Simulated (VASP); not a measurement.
Wanted: the native input for a VASP 6.6.1 run.

```yaml
Task: single point
Functional: PBE
Potentials_or_basis: VASP PAW PBE potentials, release 64 (In_d, Te, Mo_sv)
Cutoff: 500 eV
k_mesh: 4 × 4 × 4
Occupations: gaussian, width 0.1 eV
Spin: collinear spin
Starting_moments: "[0.0, 0.0, 0.0, 0.0, 1.0] μB"
Dipole_correction: no
Further_INCAR_settings: ALGO = Normal; EDIFF = 1e-06; NBANDS = 34
```

The structure of InTe3Mo lies in POSCAR:

```
InTe3Mo
1.0
    5.3781752827      0.0000000000      0.0000000000
    0.0000000000      5.3781752827      0.0000000000
    0.0000000000      0.0000000000      5.3781752827
In Te Mo
1 3 1
Direct
    0.5000000000      0.5000000000      0.5000000000
    0.5000000000      0.0000000000      0.0000000000
    0.0000000000      0.5000000000      0.0000000000
    0.0000000000      0.0000000000      0.5000000000
    0.0000000000      0.0000000000      0.0000000000
```

The cell was generated, and may not be a known phase.

The input as run:

INCAR

```
SYSTEM = InTe3Mo
ALGO = Normal
EDIFF = 1E-6
ENCUT = 500
GGA = PE
GGA_COMPAT = .False.
ISIF = 2
ISMEAR = 0
ISPIN = 2
LASPH = .True.
LCHARG = .False.
LMAXMIX = 4
LORBIT = 11
LREAL = .False.
LWAVE = .False.
MAGMOM = 0 0 0 0 1
NBANDS = 34
NELM = 200
PREC = Accurate
SIGMA = 0.1
```

KPOINTS

```
k-points
0
Gamma
  4 4 4
  0 0 0
```

Potentials or basis: VASP PAW PBE potentials, release 64 (In_d, Te, Mo_sv).

Command:

```sh
$ cat potpaw_PBE.64/In_d/POTCAR potpaw_PBE.64/Te/POTCAR potpaw_PBE.64/Mo_sv/POTCAR > POTCAR
$ mpirun -np 1 vasp_std > vasp.out
```

Results of the run:

```yaml
Pressure: 0.6 GPa
Net_moment: 0.84 μB per cell
Site_moments: In +0.01; Te -0.03; Mo +0.80 μB
Valence_electrons_inside_the_program's_atomic_spheres: In 11.17; Te 3.39; Mo 12.33
```

Run time: 2.9 min on 1 thread of Intel Xeon 8481C, on a shared host, peak memory 0.33 GiB.
